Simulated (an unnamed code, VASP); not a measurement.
MnO2: VASP beside the unnamed code

File INCAR:

```
ALGO     = All            # electronic algorithm
EDIFF    = 1E-6           # SCF threshold, eV
ENCUT    = 800            # plane-wave cutoff, eV
GGA      = PE             # functional
GGA_COMPAT= False        
ISEARCH  = 1            
ISIF     = 2              # what is computed and relaxed
ISMEAR   = -1             # smearing method
ISPIN    = 2              # spin polarisation
KPAR     = 4            
LASPH    = True           # aspherical terms in the spheres
LCHARG   = False          # write CHGCAR
LDAU     = True           # DFT+U
LDAUJ    = 0 0          
LDAUL    = 2 -1           # shell
LDAUPRINT= 1            
LDAUTYPE = 2            
LDAUU    = 3.9 0          # U, eV
LMAXMIX  = 4              # l up to which the mixer works
LORBIT   = 11             # projections on sites
LREAL    = False          # projectors in reciprocal space
LWAVE    = False          # write WAVECAR
MAGMOM   = 4.5 0 0 0 0 0 0 0 0 0 0 0 # initial moments
NBANDS   = 66             # bands
NELM     = 300            # most SCF steps
PREC     = Accurate       # precision mode
SIGMA    = 0.05           # smearing width, eV
```

KPOINTS

```
k-points
0
Gamma
  2 6 4
```

Contents of POSCAR:

```
MnO2
1.0
    9.3200000000      0.0000000000      0.0000000000
    0.0000000000      2.8500000000      0.0000000000
    0.0000000000      0.0000000000      4.4600000000
Mn O
4 8
Direct
    0.6400000000      0.2500000000      0.4800000000
    0.3600000000      0.7500000000      0.5200000000
    0.1400000000      0.2500000000      0.0200000000
    0.8600000000      0.7500000000      0.9800000000
    0.5350000000      0.7500000000      0.2900000000
    0.4650000000      0.2500000000      0.7100000000
    0.0350000000      0.7500000000      0.2100000000
    0.9650000000      0.2500000000      0.7900000000
    0.7850000000      0.2500000000      0.1900000000
    0.2150000000      0.7500000000      0.8100000000
    0.2850000000      0.2500000000      0.3100000000
    0.7150000000      0.7500000000      0.6900000000
```

Input for the unnamed code:

```yaml
crystal:
  lattice:
    - [9.32, 0.0, 0.0]
    - [0.0, 2.85, 0.0]
    - [0.0, 0.0, 4.46]
  atoms:
    - { symbol: Mn, position: [0.64, 0.25, 0.48], spin: 4.5 }
    - { symbol: Mn, position: [0.36, 0.75, 0.52] }
    - { symbol: Mn, position: [0.14, 0.25, 0.02] }
    - { symbol: Mn, position: [0.86, 0.75, 0.98] }
    - { symbol: O, position: [0.535, 0.75, 0.29] }
    - { symbol: O, position: [0.465, 0.25, 0.71] }
    - { symbol: O, position: [0.035, 0.75, 0.21] }
    - { symbol: O, position: [0.965, 0.25, 0.79] }
    - { symbol: O, position: [0.785, 0.25, 0.19] }
    - { symbol: O, position: [0.215, 0.75, 0.81] }
    - { symbol: O, position: [0.285, 0.25, 0.31] }
    - { symbol: O, position: [0.715, 0.75, 0.69] }
magnetization:
  spin_polarized: true
hamiltonian:
  xc: pbe
  pseudopotentials: { kind: paw }
  hubbard: { sites: [{ species: Mn, l: d, u_eff: 3.9 }] }
basis:
  ecutwfc: 420
kpoints:
  mp_grid: { grid: [2, 6, 4] }
scf:
  occupations: { method: fermi_dirac, width: 0.05 }
  lower_state_search: "off"
output:
  forces: true
  stress: true
  write_density: true
  write_potential: true
  elf: true
  volumetric_format: npy
```

Alike in both runs: task single point; functional PBE; k mesh 2 × 6 × 4; occupations fermi-dirac, width 0.05 eV; collinear spin; Hubbard terms Mn d U = 3.9 eV.

|  | VASP | unnamed code |
| --- | --- | --- |
| version | VASP 6.6.1 | unnamed code |
| potentials or method | VASP PAW PBE potentials, release 64 (Mn_pv, O) | PAW, plane waves, scalar-relativistic |
| plane-wave cutoff (eV) | 800 | 420 |
| valence electrons in the cell | 100 | 108 |

|  | VASP | unnamed code | unnamed code less VASP |
| --- | --- | --- | --- |
| pressure (GPa) | 11.3 | 12.5 | +1.21 |
| traceless stress, the component that is largest in VASP (GPa) | -5.30 | -5.33 | -0.028 |
| rms of the force components (eV/Å) | 0.866 | 0.831 | -0.0354 |
| net moment per atom (μB) | 0.00 | 0.00 | 0.000 |
| size of the moment on the site where the two differ most (μB) | 0.95 | 2.61 | +1.662 |

Site moments also hang on the region over which each program counts them. The programs project onto different local orbitals, so the same U acts differently, and such runs can settle in different states. Atom by atom the forces differ by 0.105 eV/Å (rms over components). VASP's potentials hold 100 valence electrons a cell and the unnamed code's 108, so a difference there can come from the potentials and not from the codes. The unnamed code's warnings: seeded moment not kept.

Run times:

- unnamed code: 35 s of wall time on 4 threads of an Arm Neoverse V1, started by `dft run input.yaml --threads 4 --pin off --max-ram 9216MiB --backend cpu --events-out ev --progress --plain --runs-dir out`.

Each time is that of a single run on a shared host, so it is rough. A time includes anything else that the run computed. The unnamed code was a development build.
